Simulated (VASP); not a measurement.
LiPb:

```
Li Pb
1.0
     2.49350    1.43962    2.06267
    -2.49350    1.43962    2.06267
     0.00000   -2.87925    2.06267
Li Pb
1 1
Direct
  0.50000 0.50000 0.50000
  0.00000 0.00000 0.00000
```

* Program: VASP 6.6.1
* Task: relaxation of cell and atoms
* Functional: LDA
* Potentials or basis: VASP PAW LDA potentials, release 64 (Li_sv, Pb_d)
* Cutoff: 750 eV
* k mesh: 5 × 5 × 5
* Occupations: fermi-dirac, width 0.1 eV
* Spin: no spin polarisation

At the start: pressure -2.6 GPa; volume 22.21 Å³/atom.

Q: How do energy, volume and symmetry change on relaxing?

A: Over 4 steps the energy falls by 16.0 meV/atom and the volume is 20.42 Å³/atom (-8.1 %); space group Pm-3m (No. 221, to 0.1 Å) before and after.

The path:
```tsv
step	energy change (eV)	largest force (eV/Å)	pressure (GPa)	volume (Å³)
1	0.0000	0.0000	-2.63	44.43
2	-0.0276	0.0000	-1.10	42.12
3	-0.0321	0.0000	-0.07	40.93
4	-0.0321	0.0000	0.01	40.84
```

Final structure:
```
CELL_PARAMETERS angstrom
2.42617 1.40075 2.00304
-2.42617 1.40075 2.00304
0.00000 -2.80151 2.00304
ATOMIC_POSITIONS crystal
Li 0.50000 0.50000 0.50000
Pb 0.00000 0.00000 0.00000
```

Run time: the LDA cell relaxation behind this (2 atoms in its input) took 40 s (wall time) on one MPI rank of Intel Xeon 8481C. The command was `mpirun -np 1 vasp_std > vasp.out`. The host was shared with other jobs, which can slow a run.
